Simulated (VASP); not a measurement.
The system is Mg3C.

```xyz
8
Lattice="5.8774 0.0000 0.0000 -2.9387 5.0899 0.0000 0.0000 0.0000 5.7221" Properties=species:S:1:pos:R:3 pbc="T T T"
Mg    1.5281    0.0000    1.4305
Mg    0.7641    1.3234    4.2916
Mg   -0.7641    1.3234    1.4305
Mg    4.3492    0.0000    4.2916
Mg    2.1746    3.7666    1.4305
Mg   -2.1746    3.7666    4.2916
C     0.0000    0.0000    0.0000
C     0.0000    0.0000    2.8610
```

```yaml
Program: VASP 6.6.1
Task: relaxation of cell and atoms
Functional: PBE
Potentials_or_basis: VASP PAW PBE potentials, release 64 (Mg, C)
Cutoff: 600 eV
k_mesh: 3 × 3 × 4
Occupations: gaussian, width 0.1 eV
Spin: no spin polarisation
```

At the start: pressure 5.6 GPa; volume 21.40 Å³/atom.

Task: How do energy, volume and symmetry change on relaxing?

Result: Over 11 steps the energy falls by 215.2 meV/atom and the volume is 18.39 Å³/atom (-14.1 %); space group P6_3/mcm (No. 193, to 0.1 Å) before and after.

Step by step:
| step | energy change (eV) | largest force (eV/Å) | pressure (GPa) | volume (Å³) |
| --- | --- | --- | --- | --- |
| 1 | 0.0000 | 1.9585 | 5.63 | 171.18 |
| 2 | -0.5628 | 0.0993 | -3.88 | 190.49 |
| 3 | -0.6235 | 0.4533 | -2.04 | 185.37 |
| 4 | -0.7837 | 0.5220 | -1.95 | 179.79 |
| 5 | -1.3395 | 0.6375 | -1.40 | 163.74 |
| 6 | -1.5440 | 0.1367 | 3.95 | 134.48 |
| 7 | -1.6936 | 0.2078 | 0.96 | 146.31 |
| 8 | -1.6961 | 0.1684 | 1.25 | 144.84 |
| 9 | -1.6600 | 0.4087 | -0.99 | 147.27 |
| 10 | -1.7158 | 0.0614 | 0.33 | 145.73 |
| 11 | -1.7212 | 0.0321 | 0.12 | 147.10 |

Final structure:
```xyz
8
Lattice="5.6653 0.0000 0.0000 -2.8326 4.9063 0.0000 0.0000 0.0000 5.2924" Properties=species:S:1:pos:R:3 pbc="T T T"
Mg    1.7674    0.0000    1.3231
Mg    0.8837    1.5306    3.9693
Mg   -0.8837    1.5306    1.3231
Mg    3.8978    0.0000    3.9693
Mg    1.9489    3.3756    1.3231
Mg   -1.9489    3.3756    3.9693
C     0.0000    0.0000    0.0000
C     0.0000    0.0000    2.6462
```

Caveat: the k points lie up to 0.43 Å⁻¹ apart in the final cell, too coarse for converged energies and pressures of a metal.

The PBE cell relaxation behind this (8 atoms in its input) needed 11 min of wall time on one MPI rank of Intel Xeon (Emerald Rapids). Command: `mpirun -np 1 vasp_std > vasp.out`. The host was shared, so the time is rough.
